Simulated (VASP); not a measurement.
# Cu (Cmcm) in VASP: further runs

Runs on Cu. Level: r2SCAN. Tasks: single point.

All numbers are computed with VASP 6.6.1; they aren't measurements. Logs are shortened: lines on timing, memory, paths and dates and some standing lists are left out, and cuts for length are marked.

## Step 1: The cell of the first run

It takes space group Cmcm (No. 63, orthorhombic). Conventional cell: a = 2.437 Å, b = 7.953 Å, c = 2.475 Å, α = 90.00°, β = 90.00°, γ = 90.00°. Cu (site symmetry m2m) has 10 Cu at 2.44 to 2.54 Å within 3.2 Å.

## Step 2: Single point, r2SCAN

Input file POSCAR:

```
Cu
1.0
    1.2184640000     -3.9763780000      0.0000000000
    1.2184640000      3.9763780000      0.0000000000
    0.0000000000      0.0000000000      2.4754960000
Cu
2
Direct
    0.1338670000      0.8661330000      0.2500000000
    0.8661330000      0.1338670000      0.7500000000
```

Input file INCAR.step1:

```
ALGO = Normal
EDIFF = 1E-5
ENCUT = 660
GGA = PE
GGA_COMPAT = False
ISMEAR = 1
LASPH = True
LCHARG = False
LREAL = False
LWAVE = True
NBANDS = 18
NELM = 120
PREC = Accurate
SIGMA = 0.5
```

Input file INCAR.step2:

```
ALGO = Normal
EDIFF = 1E-6
ENCUT = 660
GGA_COMPAT = False
ISIF = 2
ISMEAR = 1
ISTART = 1
LASPH = True
LCHARG = False
LMIXTAU = True
LREAL = False
LWAVE = False
METAGGA = R2SCAN
NBANDS = 18
NELM = 120
PREC = Accurate
SIGMA = 0.5
```

Input file KPOINTS:

```
k-points
0
Gamma
  13 13 12
```

Potentials or basis: VASP PAW PBE potentials, release 64 (Cu).

Launch:

```
$ cat potpaw_PBE.64/Cu/POTCAR > POTCAR
$ cp INCAR.step1 INCAR
$ mpirun -np 1 vasp_std > vasp.out
$ cp INCAR.step2 INCAR
$ mpirun -np 1 vasp_std > vasp.out
```

OUTCAR:

```text
EDIFF = 1E-6
   ENCUT = 660
   ISIF = 2
   ISMEAR = 1
   ISTART = 1
   LASPH = True
   LREAL = False
   METAGGA = R2SCAN
   NELM = 120
   PREC = Accurate

 ion  position               nearest neighbor table
   1  0.134  0.866  0.250-   2 2.46   2 2.46   2 2.54   2 2.54   2 2.54   2 2.54
   2  0.866  0.134  0.750-   1 2.46   1 2.46   1 2.54   1 2.54   1 2.54   1 2.54

  LATTYP: Found a base centered orthorhombic cell.
 ALAT       =     2.4369280000
 B/A-ratio  =     3.2634349476
 C/A-ratio  =     1.0158264832

  Lattice vectors:

 A1 = (   1.2184640000,  -3.9763780000,   0.0000000000)
 A2 = (   1.2184640000,   3.9763780000,   0.0000000000)
 A3 = (   0.0000000000,   0.0000000000,   2.4754960000)

Analysis of symmetry for initial positions (statically):
=====================================================================
 Subroutine PRICEL returns:
 Original cell was already a primitive cell.

 Routine SETGRP: Setting up the symmetry group for a
 base centered orthorhombic supercell.

 Subroutine GETGRP returns: Found  8 space group operations
 (whereof  4 operations were pure point group operations)
 out of a pool of  8 trial point group operations.

The static configuration has the point symmetry C_2h.
 The point group associated with its full space group is D_2h.

Analysis of symmetry for dynamics (positions and initial velocities):
=====================================================================
 Subroutine PRICEL returns:
 Original cell was already a primitive cell.

 Routine SETGRP: Setting up the symmetry group for a
 base centered orthorhombic supercell.

 Subroutine GETGRP returns: Found  8 space group operations
 (whereof  4 operations were pure point group operations)
 out of a pool of  8 trial point group operations.

The dynamic configuration has the point symmetry C_2h.
 The point group associated with its full space group is D_2h.

 Subroutine INISYM returns: Found  8 space group operations
 (whereof  4 operations are pure point group operations),
 and found     1 'primitive' translations

----------------------------------------------------------------------------------------

                                     Primitive cell

  volume of cell :      23.9879

  direct lattice vectors                    reciprocal lattice vectors
     1.218464000 -3.976378000  0.000000000     0.410352706 -0.125742573  0.000000000
     1.218464000  3.976378000  0.000000000     0.410352706  0.125742573  0.000000000
[... 78 lines left out ...]
   ICHARG =      0    charge: 1-file 2-atom 10-const
   ISPIN  =      1    spin polarized calculation?
   LNONCOLLINEAR =      F non collinear calculations
   LSORBIT =      F    spin-orbit coupling
   LASPH  =      T    aspherical Exc in radial PAW
   ENCUT  =  660.0 eV  48.51 Ry    6.96 a.u.   8.71  8.71  5.19*2*pi/ulx,y,z
   NELM   =    120;   NELMIN=  2; NELMDL=  0     # of ELM steps
   EDIFF  = 0.1E-05   stopping-criterion for ELM
   LREAL  =      F    real-space projection
   EDIFFG = 0.1E-04   stopping-criterion for IOM
   NSW    =      0    number of steps for IOM
   IBRION =     -1    ionic relax: 0-MD 1-quasi-New 2-CG
   NFREE  =      0    steps in history (QN), initial steepest desc. (CG)
   ISIF   =      2    stress and relaxation
   ISYM   =      2    0-nonsym 1-usesym 2-fastsym
   POTIM  = 0.5000    time-step for ionic-motion
   TEBEG  =    0.0;   TEEND  =   0.0 temperature during run
   PSTRESS=    0.0 pullay stress
   NELECT =      22.0000    total number of electrons
   NUPDOWN=      -1.0000    fix difference up-down
   EMIN   =  10.00;   EMAX   =-10.00  energy-range for DOS
   EFERMI =   0.00;   METHOD = LEGACY
   ISMEAR =     1;   SIGMA  =   0.50  broadening in eV -4-tet -1-fermi 0-gaus
   EFERMI_NEDOS =   21; number of points for ismear=-14 and -15
   IALGO  =     38    algorithm
   IMIX   =      4    mixing-type and parameters
     AMIX     =   0.40;   BMIX     =  1.00
     AMIX_MAG =   1.60;   BMIX_MAG =  1.00
  volume/ion in A,a.u.               =      11.99        80.94
  Fermi-wavevector in a.u.,A,eV,Ry     =   1.590565  3.005733 34.421356  2.529898
  Thomas-Fermi vector in A             =   2.689241
   LORBIT       =      0    0 simple, 1 ext, 2 COOP (PROOUT), +10 PAW based schemes
   METAGGA = R2SCAN    functional components
   LHFCALC =     F    Hartree Fock is set to
   AEXX    =    0.0000 exact exchange contribution
   IVDW    =     0    specifies the selected vdW correction
   LEPSILON=     F    determine dielectric tensor
   LRPA    =     F    only Hartree local field effects (RPA)
 non-spin polarized calculation
 Methfessel and Paxton  Order N= 1 SIGMA  =   0.50
  energy-cutoff  :      660.00
  volume of cell :       23.99
 maximum number of plane-waves:       938
   NGX = 17   NGY = 17   NGZ = 11

 number of electron      22.0000004 magnetization

 Free energy of the ion-electron system (eV)
  ---------------------------------------------------
  ext. energy  EPLUGINS =         0.00000000
  ---------------------------------------------------
  free energy    TOTEN  =       -21.34719613 eV

  energy without entropy =      -21.34854610  energy(sigma->0) =      -21.34764612

 E-fermi :   7.2116     XC(G=0): -13.5743

 val. band max:        7.1992517838   @ k =   0.0000   0.0000   0.5000
 cond. band min:       7.2125963139   @ k =  -0.2308   0.1538   0.5000
 fundamental gap:      0.0133445301
 Fermi energy:         7.2115876292

 k-point     1 :       0.0000    0.0000    0.0000
  band No.  band energies     occupation
      1      -2.3155      2.00000
      2       2.0941      2.00000
      3       2.8769      2.00000
      4       3.3663      2.00000
      5       4.0876      2.00000
      6       4.3459      2.00000
[... 481 lines left out ...]
      5       3.9494      2.00000
      6       4.3513      2.00000
[... 10 lines left out ...]
     17      29.0733      0.00000
     18      29.9903      0.00000

 [... further k-points ...]
[... 5 lines left out ...]
  --------------------------------------------------------------------------------------
  -------------------------------------------------------------------------------------
  Total        0.1299189      0.1110464      0.1594030      0.0000000      0.0000000      0.0000000
  in kB        8.6774115      7.4168989     10.6466841      0.0000000      0.0000000      0.0000000
  external PRESSURE =       8.9136648 kB  Pullay stress =       0.0000000 kB

 VOLUME and BASIS-vectors are now :
 -----------------------------------------------------------------------------
  energy-cutoff  :      660.00
  volume of cell :       23.99
      direct lattice vectors                 reciprocal lattice vectors
     1.218464000 -3.976378000  0.000000000     0.410352706 -0.125742573  0.000000000
     1.218464000  3.976378000  0.000000000     0.410352706  0.125742573  0.000000000
     0.000000000  0.000000000  2.475496000     0.000000000  0.000000000  0.403959449

 POSITION                                       TOTAL-FORCE (eV/Angst)
 -----------------------------------------------------------------------------------
      1.21846      2.91177      0.61887         0.000000      0.003846     -0.000000
      1.21846     -2.91177      1.85662         0.000000     -0.003846      0.000000
 -----------------------------------------------------------------------------------
    total drift:                                0.000000     -0.000000      0.000000

  FREE ENERGIE OF THE ION-ELECTRON SYSTEM (eV)
  ---------------------------------------------------
  free  energy   TOTEN  =       -21.3471961274 eV

  energy  without entropy=      -21.3485460966  energy(sigma->0) =      -21.34764612
```

OSZICAR.step1:

```text
N       E                     dE             d eps       ncg     rms          rms(c)
DAV:   1     0.131405373319E+03    0.13141E+03   -0.12269E+04 13324   0.260E+03
DAV:   2    -0.168582722464E+01   -0.13309E+03   -0.12625E+03 12384   0.309E+02
DAV:   3    -0.878885926822E+01   -0.71030E+01   -0.68062E+01 13868   0.957E+01
DAV:   4    -0.887018034323E+01   -0.81321E-01   -0.81250E-01 14530   0.109E+01
DAV:   5    -0.887124487005E+01   -0.10645E-02   -0.10645E-02 15354   0.108E+00    0.106E+01
DAV:   6    -0.783827088357E+01    0.10330E+01   -0.11061E+01 13276   0.955E+01    0.527E+00
DAV:   7    -0.717287069284E+01    0.66540E+00   -0.21636E+00 13424   0.395E+01    0.761E-01
DAV:   8    -0.715354679823E+01    0.19324E-01   -0.22421E-02 16268   0.194E+00    0.500E-01
DAV:   9    -0.714913533732E+01    0.44115E-02   -0.66164E-03 15028   0.227E+00    0.382E-02
DAV:  10    -0.714909815114E+01    0.37186E-04   -0.24535E-04 16796   0.157E-01    0.823E-03
DAV:  11    -0.714910081539E+01   -0.26643E-05   -0.30578E-06  8530   0.252E-02
   1 F= -.71491008E+01 E0= -.71495932E+01  d E =0.147726E-02
```

Wall time 16 min (1 thread of Oxide Virtual Turin-like, shared host); peak memory 0.28 GiB.

Results:

* Free energy: -21.3472 eV
* Pressure: 0.9 GPa
* Largest force: 0.004 eV/Å
* Band gap on the k mesh: zero (bands 11 and 12 overlap by 5.95 eV)

Forces in eV/Å, atoms in the order of the input:
```
Cu   0.000  0.004  0.000
Cu   0.000 -0.004  0.000
```

Caveat: the PAW data sets were made with another functional, which shifts forces and pressure a little.

## Step 3: Single point, r2SCAN

POSCAR is that of step 2.

Input file INCAR.step1:

```
SYSTEM = Cu
PREC = Accurate
ENCUT = 660
ISMEAR = 1
SIGMA = 0.3
LREAL = .False.
LASPH = .True.
NELM = 120
NBANDS = 18
GGA = PE
ALGO = Normal
EDIFF = 1E-5
LWAVE = .True.
LCHARG = .False.
GGA_COMPAT = .False.
```

Input file INCAR.step2:

```
SYSTEM = Cu
PREC = Accurate
ENCUT = 660
EDIFF = 1E-6
ISMEAR = 1
SIGMA = 0.3
LREAL = .False.
LASPH = .True.
NELM = 120
ALGO = Normal
ISIF = 2
LWAVE = .False.
LCHARG = .True.
METAGGA = R2SCAN
LMIXTAU = .True.
LELF = .True.
LVHAR = .True.
NBANDS = 18
ISTART = 1
GGA_COMPAT = .False.
```

Input file KPOINTS:

```
regular mesh
0
Gamma
  13 13 12
  0 0 0
```

Potentials or basis: VASP PAW PBE potentials, release 64 (Cu).

Launch:

```
$ cat potpaw_PBE.64/Cu/POTCAR > POTCAR
$ cp INCAR.step1 INCAR
$ mpirun -np 1 vasp_std > vasp.out
$ cp INCAR.step2 INCAR
$ mpirun -np 1 vasp_std > vasp.out
```

Wall time 21 min (1 thread of Oxide Virtual Turin-like, shared host); peak memory 0.28 GiB.

It converged, with:

```
Free energy            : -21.3482 eV
Pressure               : 0.9 GPa
Band gap on the k mesh : zero (bands 11 and 12 overlap by 5.96 eV)
```

Stress tensor (GPa, compression positive):
```
0.90 0.00 0.00
0.00 0.57 0.00
0.00 0.00 1.09
```

Levels at points of the mesh, in eV from the Fermi level:
```
           k point  band 7  band 8  band 9  band 10  band 11  band 12  band 13  band 14  band 15  band 16
(0.00, 0.00, 0.00)   -2.44   -2.13   -1.95    -1.81    -1.52    -0.02     5.07    15.52    19.28    20.18
(0.00, 0.00, 0.50)   -2.85   -2.85   -1.82    -1.82    -0.01    -0.01     8.58     8.58     9.90     9.90
```

Caveat: the PAW data sets were made with another functional, which shifts forces and pressure a little.

## Step 4: Single point, r2SCAN

POSCAR is that of step 3.

Input file INCAR.step1:

```
  ALGO = Normal
  EDIFF = 1E-5
  ENCUT = 660
  GGA = PE
  GGA_COMPAT = False
  ISMEAR = 1
  LASPH = True
  LCHARG = False
  LREAL = False
  LWAVE = True
  NBANDS = 18
  NELM = 120
  PREC = Accurate
  SIGMA = 0.2
```

Input file INCAR.step2:

```
  ALGO = Normal
  EDIFF = 1E-6
  ENCUT = 660
  GGA_COMPAT = False
  ISIF = 2
  ISMEAR = 1
  ISTART = 1
  LASPH = True
  LCHARG = False
  LMIXTAU = True
  LREAL = False
  LWAVE = False
  METAGGA = R2SCAN
  NBANDS = 18
  NELM = 120
  PREC = Accurate
  SIGMA = 0.2
```

Input file KPOINTS:

```
k-points
0
Gamma
  13 13 12
```

Potentials or basis: VASP PAW PBE potentials, release 64 (Cu).

Launch:

```
$ cat potpaw_PBE.64/Cu/POTCAR > POTCAR
$ cp INCAR.step1 INCAR
$ mpirun -np 1 vasp_std > vasp.out
$ cp INCAR.step2 INCAR
$ mpirun -np 1 vasp_std > vasp.out
```

OUTCAR:

```text
EDIFF = 1E-6
   ENCUT = 660
   ISIF = 2
   ISMEAR = 1
   ISTART = 1
   LASPH = True
   LREAL = False
   METAGGA = R2SCAN
   NELM = 120
   PREC = Accurate

 ion  position               nearest neighbor table
   1  0.134  0.866  0.250-   2 2.46   2 2.46   2 2.54   2 2.54   2 2.54   2 2.54
   2  0.866  0.134  0.750-   1 2.46   1 2.46   1 2.54   1 2.54   1 2.54   1 2.54

  LATTYP: Found a base centered orthorhombic cell.
 ALAT       =     2.4369280000
 B/A-ratio  =     3.2634349476
 C/A-ratio  =     1.0158264832

  Lattice vectors:

 A1 = (   1.2184640000,  -3.9763780000,   0.0000000000)
 A2 = (   1.2184640000,   3.9763780000,   0.0000000000)
 A3 = (   0.0000000000,   0.0000000000,   2.4754960000)

Analysis of symmetry for initial positions (statically):
=====================================================================
 Subroutine PRICEL returns:
 Original cell was already a primitive cell.

 Routine SETGRP: Setting up the symmetry group for a
 base centered orthorhombic supercell.

 Subroutine GETGRP returns: Found  8 space group operations
 (whereof  4 operations were pure point group operations)
 out of a pool of  8 trial point group operations.

The static configuration has the point symmetry C_2h.
 The point group associated with its full space group is D_2h.

Analysis of symmetry for dynamics (positions and initial velocities):
=====================================================================
 Subroutine PRICEL returns:
 Original cell was already a primitive cell.

 Routine SETGRP: Setting up the symmetry group for a
 base centered orthorhombic supercell.

 Subroutine GETGRP returns: Found  8 space group operations
 (whereof  4 operations were pure point group operations)
 out of a pool of  8 trial point group operations.

The dynamic configuration has the point symmetry C_2h.
 The point group associated with its full space group is D_2h.

 Subroutine INISYM returns: Found  8 space group operations
[... 108 lines left out ...]
   NELECT =      22.0000    total number of electrons
   NUPDOWN=      -1.0000    fix difference up-down
   EMIN   =  10.00;   EMAX   =-10.00  energy-range for DOS
   EFERMI =   0.00;   METHOD = LEGACY
   ISMEAR =     1;   SIGMA  =   0.20  broadening in eV -4-tet -1-fermi 0-gaus
   EFERMI_NEDOS =   21; number of points for ismear=-14 and -15
   IALGO  =     38    algorithm
   IMIX   =      4    mixing-type and parameters
     AMIX     =   0.40;   BMIX     =  1.00
     AMIX_MAG =   1.60;   BMIX_MAG =  1.00
  volume/ion in A,a.u.               =      11.99        80.94
  Fermi-wavevector in a.u.,A,eV,Ry     =   1.590565  3.005733 34.421356  2.529898
  Thomas-Fermi vector in A             =   2.689241
   LORBIT       =      0    0 simple, 1 ext, 2 COOP (PROOUT), +10 PAW based schemes
   METAGGA = R2SCAN    functional components
   LHFCALC =     F    Hartree Fock is set to
   AEXX    =    0.0000 exact exchange contribution
   IVDW    =     0    specifies the selected vdW correction
   LEPSILON=     F    determine dielectric tensor
   LRPA    =     F    only Hartree local field effects (RPA)
 non-spin polarized calculation
 Methfessel and Paxton  Order N= 1 SIGMA  =   0.20
  energy-cutoff  :      660.00
  volume of cell :       23.99
 maximum number of plane-waves:       938
   NGX = 17   NGY = 17   NGZ = 11

 number of electron      22.0000004 magnetization

 Free energy of the ion-electron system (eV)
  ---------------------------------------------------
  ext. energy  EPLUGINS =         0.00000000
  ---------------------------------------------------
  free energy    TOTEN  =       -21.34886527 eV

  energy without entropy =      -21.34978950  energy(sigma->0) =      -21.34917334

 E-fermi :   7.2137     XC(G=0): -13.5750

 val. band max:        7.2111692327   @ k =  -0.2308   0.1538   0.5000
 cond. band min:       7.2345839559   @ k =   0.4615   0.0769   0.1667
 fundamental gap:      0.0234147232
 Fermi energy:         7.2136511484

 k-point     1 :       0.0000    0.0000    0.0000
  band No.  band energies     occupation
      1      -2.3161      2.00000
      2       2.0923      2.00000
      3       2.8757      2.00000
      4       3.3649      2.00000
      5       4.0859      2.00000
      6       4.3437      2.00000
[... 481 lines left out ...]
      5       3.9477      2.00000
      6       4.3498      2.00000
[... 10 lines left out ...]
     17      29.0731      0.00000
     18      29.9902      0.00000

 [... further k-points ...]
[... 5 lines left out ...]
  --------------------------------------------------------------------------------------
  -------------------------------------------------------------------------------------
  Total        0.1280302      0.0723854      0.1754629      0.0000000      0.0000000      0.0000000
  in kB        8.5512675      4.8346933     11.7193472      0.0000000      0.0000000      0.0000000
  external PRESSURE =       8.3684360 kB  Pullay stress =       0.0000000 kB

 VOLUME and BASIS-vectors are now :
 -----------------------------------------------------------------------------
  energy-cutoff  :      660.00
  volume of cell :       23.99
      direct lattice vectors                 reciprocal lattice vectors
     1.218464000 -3.976378000  0.000000000     0.410352706 -0.125742573  0.000000000
     1.218464000  3.976378000  0.000000000     0.410352706  0.125742573  0.000000000
     0.000000000  0.000000000  2.475496000     0.000000000  0.000000000  0.403959449

 POSITION                                       TOTAL-FORCE (eV/Angst)
 -----------------------------------------------------------------------------------
      1.21846      2.91177      0.61887         0.000000     -0.000381      0.000000
      1.21846     -2.91177      1.85662         0.000000      0.000381      0.000000
 -----------------------------------------------------------------------------------
    total drift:                                0.000000     -0.000000      0.000000

  FREE ENERGIE OF THE ION-ELECTRON SYSTEM (eV)
  ---------------------------------------------------
  free  energy   TOTEN  =       -21.3488652664 eV

  energy  without entropy=      -21.3497894991  energy(sigma->0) =      -21.34917334
```

It took 23 min on 1 thread of Oxide Virtual Turin-like, shared host; peak memory 0.28 GiB.

Results:

```
Free energy            : -21.3489 eV
Pressure               : 0.8 GPa
Band gap on the k mesh : zero (bands 11 and 12 overlap by 5.96 eV)
```

Caveat: the PAW data sets were made with another functional, which shifts forces and pressure a little.

## Step 5: Summary

| smearing | gap on the mesh (eV) | pressure (GPa) |
| --- | --- | --- |
| methfessel-paxton 0.5 eV | none | 0.9 |
| methfessel-paxton 0.3 eV | none | 0.9 |
| methfessel-paxton 0.2 eV | none | 0.8 |

Alike in all rows: task single point; level r2SCAN; potentials or basis VASP PAW PBE potentials, release 64 (Cu); no spin polarisation; cell as given; k mesh 13 × 13 × 12; cutoff (eV) 660.

Caveats: the PAW data sets were made with another functional, which shifts forces and pressure a little.

Absolute energies hang on the potentials; compare differences alone.

The gap in the log of VASP goes by the Fermi energy; the results here count the filled bands.